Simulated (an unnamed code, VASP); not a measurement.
**Ca: VASP beside the unnamed code**

```
Ca
1.0
     2.61500    0.00000    0.00000
     0.00000    2.61500    0.00000
     0.00000    0.00000    2.61500
Ca
1
Direct
  0.00000 0.00000 0.00000
```

Alike in both runs: task relaxation of cell and atoms; functional LDA; k mesh 12 × 12 × 12; occupations fermi-dirac, width 0.1 eV; no spin polarisation.

|  | VASP | unnamed code |
| --- | --- | --- |
| version | VASP 6.6.1 | unnamed code |
| potentials or method | VASP PAW LDA potentials, release 64 (Ca_sv), cutoff 600 eV | plane waves, PAW |
| valence electrons in the cell | 10 | 10 |

```csv
,VASP,unnamed code,unnamed code less VASP
relaxed volume (Å³/atom),37.84,38.16,+0.322
relaxed length of the cell vector where the two differ most in proportion (Å),3.357,3.367,+0.0095
```

LDA's correlation is that of Perdew and Zunger in VASP and of Perdew and Wang (1992) in the unnamed code.

Noted on VASP's run: the volume moved by over 15 %.

Cost of the runs:

|  | VASP | unnamed code |
| --- | --- | --- |
| wall time | not given | 9.8 s |
| run on | 1 core | 1 thread |
| processor | Intel Xeon 6975P-C (Granite Rapids) | Arm Neoverse V2 |
| launch command | `mpirun -np 1 vasp_std > vasp.out` | not recorded |

Each run was timed once on a host shared with other jobs, which can slow it. The unnamed code's time covers its whole relaxation, of 11 steps. The unnamed code was a development build. These times show the scale of the cost.
